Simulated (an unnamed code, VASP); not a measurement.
# One calculation of CdS, two programs

```
Cd S
1.0
     4.16460    0.00000    0.00000
    -2.08230    3.60665    0.00000
     0.00000    0.00000    6.76601
Cd S
2 2
Direct
  0.33333 0.66667 0.99904
  0.66667 0.33333 0.49904
  0.33333 0.66667 0.37596
  0.66667 0.33333 0.87596
```

Alike in both runs: task single point; functional PBE0; k mesh 6 × 6 × 4; no spin polarisation.

|  | VASP | unnamed code |
| --- | --- | --- |
| version | VASP 6.6.1 | unnamed code |
| potentials or method | VASP PAW PBE potentials, release 64 (Cd, S) | plane waves, PAW |
| plane-wave cutoff (eV) | 520 | 420 |
| occupations | gaussian, width 0.01 eV | fixed |
| valence electrons in the cell | 36 | 52 |

|  | VASP | unnamed code | unnamed code less VASP |
| --- | --- | --- | --- |
| gap on the k mesh at the Fermi level (eV) | 2.85 | 2.83 | -0.018 |
| pressure (GPa) | 0.3 | 0.1 | -0.26 |

VASP's potentials hold 36 valence electrons a cell and the unnamed code's 52, so a difference there can come from the potentials and not from the codes. The unnamed code's warnings: stress exchange threshold loose, stress scf threshold loose.

Run times:

|  | VASP | unnamed code |
| --- | --- | --- |
| wall time | not given | 162 s |
| run on | 4 cores (one MPI rank each) | 2 threads |
| processor | Intel Xeon 6975P-C (Granite Rapids) | Arm Neoverse V1 |
| launch command | `mpirun -np 4 vasp_std > vasp.out` | `dft run input.yaml --threads 2 --pin off --max-ram 2211MiB --backend cpu --events-out ev --progress --plain --runs-dir out` |

Each time is that of a single run on a shared host, so it is rough. A run may also have computed things that aren't shown. The unnamed code was a development build.
